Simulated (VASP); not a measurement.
# Cu (Fm-3m) in VASP: single point with PBEsol

Aim: the single point of Cu with PBEsol.

Everything below comes from runs of VASP 6.6.1. Logs are shortened: lines on timing, memory, paths and dates and some standing lists are left out, and cuts for length are marked.

## Step 1: The cell of the first run

The structure is cubic, space group Fm-3m (No. 225). The conventional cell has a = 3.563 Å, b = 3.563 Å, c = 3.563 Å, α = 90.00°, β = 90.00°, γ = 90.00°. Cu (site symmetry m-3m) has 12 Cu at 2.52 Å within 3.3 Å.

## Step 2: Single point, PBEsol

INCAR

```
  ALGO = Normal
  EDIFF = 1E-6
  ENCUT = 600
  GGA = PS
  GGA_COMPAT = False
  ISIF = 2
  ISMEAR = 0
  LASPH = True
  LCHARG = True
  LELF = True
  LREAL = False
  LVHAR = True
  LWAVE = False
  NBANDS = 12
  NELM = 120
  PREC = Accurate
  SIGMA = 0.1
```

KPOINTS

```
k-points
0
Gamma
  20 20 20
```

POSCAR

```
Cu
1.0
    0.0000000000      1.7816070662      1.7816070662
    1.7816070662      0.0000000000      1.7816070662
    1.7816070662      1.7816070662      0.0000000000
Cu
1
Direct
    0.0000000000      0.0000000000      0.0000000000
```

Potentials or basis: VASP PAW PBE potentials, release 64 (Cu).

Command:

```sh
cat potpaw_PBE.64/Cu/POTCAR > POTCAR
mpirun -np 1 vasp_std > vasp.out
```

OUTCAR:

```text
EDIFF = 1E-6
   ENCUT = 600
   GGA = PS
   ISIF = 2
   ISMEAR = 0
   LASPH = True
   LREAL = False
   NELM = 120
   PREC = Accurate

 ion  position               nearest neighbor table
   1  0.000  0.000  0.000-

  LATTYP: Found a face centered cubic cell.
 ALAT       =     3.5632141324

  Lattice vectors:

 A1 = (   0.0000000000,   1.7816070662,   1.7816070662)
 A2 = (   1.7816070662,   0.0000000000,   1.7816070662)
 A3 = (   1.7816070662,   1.7816070662,   0.0000000000)

Analysis of symmetry for initial positions (statically):
=====================================================================
 Subroutine PRICEL returns:
 Original cell was already a primitive cell.

 Routine SETGRP: Setting up the symmetry group for a
 face centered cubic supercell.

 Subroutine GETGRP returns: Found 48 space group operations
 (whereof 48 operations were pure point group operations)
 out of a pool of 48 trial point group operations.

The static configuration has the point symmetry O_h .

Analysis of symmetry for dynamics (positions and initial velocities):
=====================================================================
 Subroutine PRICEL returns:
 Original cell was already a primitive cell.

 Routine SETGRP: Setting up the symmetry group for a
 face centered cubic supercell.

 Subroutine GETGRP returns: Found 48 space group operations
 (whereof 48 operations were pure point group operations)
 out of a pool of 48 trial point group operations.

The dynamic configuration has the point symmetry O_h .

 Subroutine INISYM returns: Found 48 space group operations
 (whereof 48 operations are pure point group operations),
 and found     1 'primitive' translations

----------------------------------------------------------------------------------------

                                     Primitive cell

  volume of cell :      11.3101

  direct lattice vectors                    reciprocal lattice vectors
     0.000000000  1.781607066  1.781607066    -0.280645497  0.280645497  0.280645497
     1.781607066  0.000000000  1.781607066     0.280645497 -0.280645497  0.280645497
     1.781607066  1.781607066  0.000000000     0.280645497  0.280645497 -0.280645497

  length of vectors
     2.519572876  2.519572876  2.519572876     0.486092259  0.486092259  0.486092259

  position of ions in fractional coordinates (direct lattice)
     0.000000000  0.000000000  0.000000000

  ion indices of the primitive-cell ions
   primitive index   ion index
                 1           1

----------------------------------------------------------------------------------------

 KPOINTS: k-points

Automatic generation of k-mesh.
 Grid dimensions read from file:
 generate k-points for:   20   20   20

 Generating k-lattice:

  Cartesian coordinates                     Fractional coordinates (reciprocal lattice)
    -0.014032275  0.014032275  0.014032275     0.050000000  0.000000000  0.000000000
     0.014032275 -0.014032275  0.014032275     0.000000000  0.050000000  0.000000000
     0.014032275  0.014032275 -0.014032275     0.000000000  0.000000000  0.050000000

  Length of vectors
     0.024304613  0.024304613  0.024304613

  Shift w.r.t. Gamma in fractional coordinates (k-lattice)
     0.000000000  0.000000000  0.000000000

 Subroutine IBZKPT returns following result:
 ===========================================

 Found    256 irreducible k-points:

 Following reciprocal coordinates:
            Coordinates               Weight
  0.000000  0.000000  0.000000      1.000000
  0.050000  0.000000  0.000000      8.000000
  0.100000  0.000000  0.000000      8.000000
  0.150000  0.000000  0.000000      8.000000
  0.200000  0.000000  0.000000      8.000000
  0.250000  0.000000  0.000000      8.000000
[... 16 lines left out ...]
 -0.400000  0.050000  0.000000     24.000000
 -0.350000  0.050000  0.000000     24.000000
 [... further k-points ...]
   k-points           NKPTS =    256   k-points in BZ     NKDIM =    256   number of bands    NBANDS=     12
   number of dos      NEDOS =    301   number of ions     NIONS =      1
   total plane-waves  NPLWV =   8000
   dimension x,y,z NGX =    20 NGY =   20 NGZ =   20
   dimension x,y,z NGXF=    40 NGYF=   40 NGZF=   40
   ions per type =               1
   NGX,Y,Z   is equivalent  to a cutoff of  13.20, 13.20, 13.20 a.u.
   NGXF,Y,Z  is equivalent  to a cutoff of  26.39, 26.39, 26.39 a.u.
 SYSTEM =  unknown system
   PREC   = accura    normal or accurate (medium, high low for compatibility)
   ISTART =      0    job   : 0-new  1-cont  2-samecut
   ICHARG =      2    charge: 1-file 2-atom 10-const
   ISPIN  =      1    spin polarized calculation?
   LNONCOLLINEAR =      F non collinear calculations
   LSORBIT =      F    spin-orbit coupling
   LASPH  =      T    aspherical Exc in radial PAW
   ENCUT  =  600.0 eV  44.10 Ry    6.64 a.u.   5.03  5.03  5.03*2*pi/ulx,y,z
   NELM   =    120;   NELMIN=  2; NELMDL= -5     # of ELM steps
   EDIFF  = 0.1E-05   stopping-criterion for ELM
   LREAL  =      F    real-space projection
   EDIFFG = 0.1E-04   stopping-criterion for IOM
   NSW    =      0    number of steps for IOM
   IBRION =     -1    ionic relax: 0-MD 1-quasi-New 2-CG
   NFREE  =      0    steps in history (QN), initial steepest desc. (CG)
   ISIF   =      2    stress and relaxation
   ISYM   =      2    0-nonsym 1-usesym 2-fastsym
   POTIM  = 0.5000    time-step for ionic-motion
   TEBEG  =    0.0;   TEEND  =   0.0 temperature during run
   PSTRESS=    0.0 pullay stress
   NELECT =      11.0000    total number of electrons
   NUPDOWN=      -1.0000    fix difference up-down
   EMIN   =  10.00;   EMAX   =-10.00  energy-range for DOS
   EFERMI =   0.00;   METHOD = LEGACY
   ISMEAR =     0;   SIGMA  =   0.10  broadening in eV -4-tet -1-fermi 0-gaus
   EFERMI_NEDOS =   21; number of points for ismear=-14 and -15
   IALGO  =     38    algorithm
   IMIX   =      4    mixing-type and parameters
     AMIX     =   0.40;   BMIX     =  1.00
     AMIX_MAG =   1.60;   BMIX_MAG =  1.00
  volume/ion in A,a.u.               =      11.31        76.32
  Fermi-wavevector in a.u.,A,eV,Ry     =   1.621999  3.065133 35.795287  2.630879
  Thomas-Fermi vector in A             =   2.715683
   LORBIT       =      0    0 simple, 1 ext, 2 COOP (PROOUT), +10 PAW based schemes
   GGA     = PS    functional components
   LHFCALC =     F    Hartree Fock is set to
   AEXX    =    0.0000 exact exchange contribution
   IVDW    =     0    specifies the selected vdW correction
   LEPSILON=     F    determine dielectric tensor
   LRPA    =     F    only Hartree local field effects (RPA)
 non-spin polarized calculation
 Gauss-broadening in eV      SIGMA  =   0.10
  energy-cutoff  :      600.00
  volume of cell :       11.31
 maximum number of plane-waves:       388
   NGX =  9   NGY =  9   NGZ =  9

 number of electron      11.0000013 magnetization

 Free energy of the ion-electron system (eV)
  ---------------------------------------------------
  ext. energy  EPLUGINS =         0.00000000
  ---------------------------------------------------
  free energy    TOTEN  =        -4.31001355 eV

  energy without entropy =       -4.30872423  energy(sigma->0) =       -4.30936889

 E-fermi :   7.9125     XC(G=0): -13.1624

 val. band max:        7.8588465979   @ k =   0.4500   0.3000   0.0000
 cond. band min:       7.9172113224   @ k =   0.5000   0.2500   0.1000
 fundamental gap:      0.0583647245
 Fermi energy:         7.9124505795

 k-point     1 :       0.0000    0.0000    0.0000
  band No.  band energies     occupation
      1      -1.7773      2.00000
      2       4.7856      2.00000
      3       4.7856      2.00000
      4       4.7856      2.00000
      5       5.6755      2.00000
      6       5.6755      2.00000
      7      30.8755      0.00000
      8      33.8289      0.00000
      9      33.8289      0.00000
     10      33.8289      0.00000
     11      36.3479      0.00000
     12      36.3479      0.00000

 k-point     2 :       0.0500    0.0000    0.0000
  band No.  band energies     occupation
      1      -1.6832      2.00000
      2       4.7644      2.00000
      3       4.8043      2.00000
      4       4.8043      2.00000
      5       5.6679      2.00000
      6       5.6679      2.00000
      7      30.4200      0.00000
      8      32.5288      0.00000
      9      33.5188      0.00000
     10      33.5188      0.00000
     11      36.7872      0.00000
     12      36.7872      0.00000

 k-point     3 :       0.1000    0.0000    0.0000
  band No.  band energies     occupation
      1      -1.4036      2.00000
      2       4.7057      2.00000
      3       4.8544      2.00000
      4       4.8544      2.00000
      5       5.6507      2.00000
      6       5.6507      2.00000
      7      28.4736      0.00000
      8      31.7462      0.00000
      9      32.9192      0.00000
     10      32.9192      0.00000
     11      37.7367      0.00000
     12      37.7367      0.00000
[... 286 lines left out ...]
 k-point    23 :      -0.4000    0.0500    0.0000
  band No.  band energies     occupation
      1       2.4913      2.00000
      2       4.7608      2.00000
      3       4.8111      2.00000
      4       5.5104      2.00000
      5       6.1483      2.00000
      6       6.6078      2.00000
      7      13.5839      0.00000
      8      28.2447      0.00000
      9      30.1955      0.00000
     10      31.0289      0.00000
     11      33.9234      0.00000
     12      35.3453      0.00000

 k-point    24 :      -0.3500    0.0500    0.0000
  band No.  band energies     occupation
      1       2.1345      2.00000
      2       4.8151      2.00000
      3       4.8584      2.00000
      4       4.9634      2.00000
      5       6.0097      2.00000
      6       6.3048      2.00000
      7      15.4616      0.00000
      8      28.2016      0.00000
      9      30.5851      0.00000
     10      31.7805      0.00000
     11      33.9970      0.00000
     12      35.8113      0.00000

 [... further k-points ...]

------------------------ aborting loop because EDIFF is reached ----------------------------------------

  FORCE on cell =-STRESS in cart. coord.  units (eV):
  Direction    XX          YY          ZZ          XY          YZ          ZX
  --------------------------------------------------------------------------------------
  -------------------------------------------------------------------------------------
  Total        0.0606389      0.0606389      0.0606389      0.0000000      0.0000000      0.0000000
  in kB        8.5900581      8.5900581      8.5900581      0.0000000      0.0000000      0.0000000
  external PRESSURE =       8.5900581 kB  Pullay stress =       0.0000000 kB

 VOLUME and BASIS-vectors are now :
 -----------------------------------------------------------------------------
  energy-cutoff  :      600.00
  volume of cell :       11.31
      direct lattice vectors                 reciprocal lattice vectors
     0.000000000  1.781607066  1.781607066    -0.280645497  0.280645497  0.280645497
     1.781607066  0.000000000  1.781607066     0.280645497 -0.280645497  0.280645497
     1.781607066  1.781607066  0.000000000     0.280645497  0.280645497 -0.280645497

 POSITION                                       TOTAL-FORCE (eV/Angst)
 -----------------------------------------------------------------------------------
      0.00000      0.00000      0.00000        -0.000000      0.000000      0.000000
 -----------------------------------------------------------------------------------
    total drift:                                0.000000      0.000000      0.000000

  FREE ENERGIE OF THE ION-ELECTRON SYSTEM (eV)
  ---------------------------------------------------
  free  energy   TOTEN  =        -4.3100135455 eV

  energy  without entropy=       -4.3087242286  energy(sigma->0) =       -4.30936889
```

Wall time 35 s (1 thread of Intel Xeon 8481C, shared host); peak memory 0.16 GiB.

What came out:

| Quantity | Value |
| --- | --- |
| Free energy | -4.3100 eV |
| Pressure | 0.9 GPa |
| Band gap on the k mesh | zero (an odd number of electrons rules out a gap without spin polarisation) |

Caveat: the PAW data sets were made with another functional, which shifts forces and pressure a little.

The gap in the log of VASP goes by the Fermi energy; the results here count the filled bands.